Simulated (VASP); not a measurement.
**K2S: single point with PBE-based screened hybrid with 20 % exact exchange**

The system is K2S.

```
CELL_PARAMETERS angstrom
0.00000 3.70276 3.70276
3.70276 0.00000 3.70276
3.70276 3.70276 0.00000
ATOMIC_POSITIONS crystal
S 0.00000 0.00000 0.00000
K 0.25000 0.25000 0.25000
K 0.75000 0.75000 0.75000
```

```json
{
 "Program": "VASP 6.6.1",
 "Task": "single point",
 "Functional": "PBE-based screened hybrid with 20 % exact exchange",
 "Potentials or basis": "VASP PAW PBE potentials, release 64 (S, K_sv)",
 "Cutoff": "400 eV",
 "k mesh": "4 × 4 × 4",
 "Occupations": "gaussian, width 0.01 eV",
 "Spin": "no spin polarisation",
 "Dipole correction": "no",
 "Grid for exact exchange (PRECFOCK)": "Normal",
 "Share of exact exchange": "0.2",
 "Further INCAR settings": "ALGO = Normal; EDIFF = 1e-06; NBANDS = 19",
 "Screening parameter": "0.5 1/Å"
}
```

The pressure is 0.3 GPa. The band gap on the k mesh is 2.72 eV (least direct gap 2.91 eV).

Levels at points of the mesh, in eV from the valence-band top:
| k point | band 10 | band 11 | band 12 | band 13 | band 14 | band 15 |
| --- | --- | --- | --- | --- | --- | --- |
| (0.00, 0.00, 0.00) | -0.19 | -0.19 | -0.19 | 2.72 | 5.94 | 5.94 |
| (0.50, 0.00, 0.00) | -0.61 | -0.06 | -0.06 | 5.08 | 5.40 | 6.24 |
| (0.50, 0.50, 0.00) | -0.74 | 0.00 | 0.00 | 3.85 | 5.73 | 7.05 |

It took 29 min on 1 thread of Oxide Virtual Turin-like Processor, on a shared host, peak memory 0.28 GiB.

Caveat: the structure was generated, so it needn't be the stable form of K2S; the PAW data sets were made with another functional, which shifts forces and pressure a little. A k mesh can miss the band edges.
